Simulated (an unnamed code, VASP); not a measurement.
## Two plane-wave programs on ZnSiP2

```
CELL_PARAMETERS angstrom
-2.67637 2.67637 5.20897
2.67637 -2.67637 5.20897
2.67637 2.67637 -5.20897
ATOMIC_POSITIONS crystal
Zn 0.00000 0.00000 0.00000
Zn 0.75000 0.25000 0.50000
Si 0.50000 0.50000 0.00000
Si 0.25000 0.75000 0.50000
P 0.37500 0.39110 0.51610
P 0.87500 0.85890 0.48390
P 0.60890 0.12500 0.98390
P 0.14110 0.62500 0.01610
```

Alike in both runs: functional PBE; dispersion D3(BJ); k mesh 8 × 8 × 8; occupations gaussian, width 0.02 eV; no spin polarisation.

The unnamed code relaxed the structure, and its values are those at the end. VASP's run is a single point on that final structure, the one shown.

|  | VASP | unnamed code |
| --- | --- | --- |
| version | VASP 6.6.1 | unnamed code |
| potentials or method | VASP PAW PBE potentials, release 64 (Zn, Si, P) | scalar-relativistic, plane waves, PAW |
| plane-wave cutoff (eV) | 500 | 420 |
| valence electrons in the cell | 52 | 52 |

|  | VASP | unnamed code | unnamed code less VASP |
| --- | --- | --- | --- |
| gap on the k mesh at the Fermi level (eV) | 1.28 | 1.27 | -0.003 |
| least direct gap on the mesh (eV) | 1.28 | 1.27 | -0.003 |
| pressure (GPa) | 0.0 | 0.0 | 0.00 |
| rms of the force components (eV/Å) | 0.013 | 0.000 | -0.0124 |

Run times:

- unnamed code: 103 s of wall time on 2 threads of an Arm Neoverse V1, started by `dft run input.yaml --threads 2 --pin off --max-ram 5120MiB --backend cpu --events-out ev --progress --plain --runs-dir out`.

Each time is that of a single run on a host shared with other jobs, which can slow it. The unnamed code's time covers its whole relaxation, of 6 steps. The unnamed code was a development build.
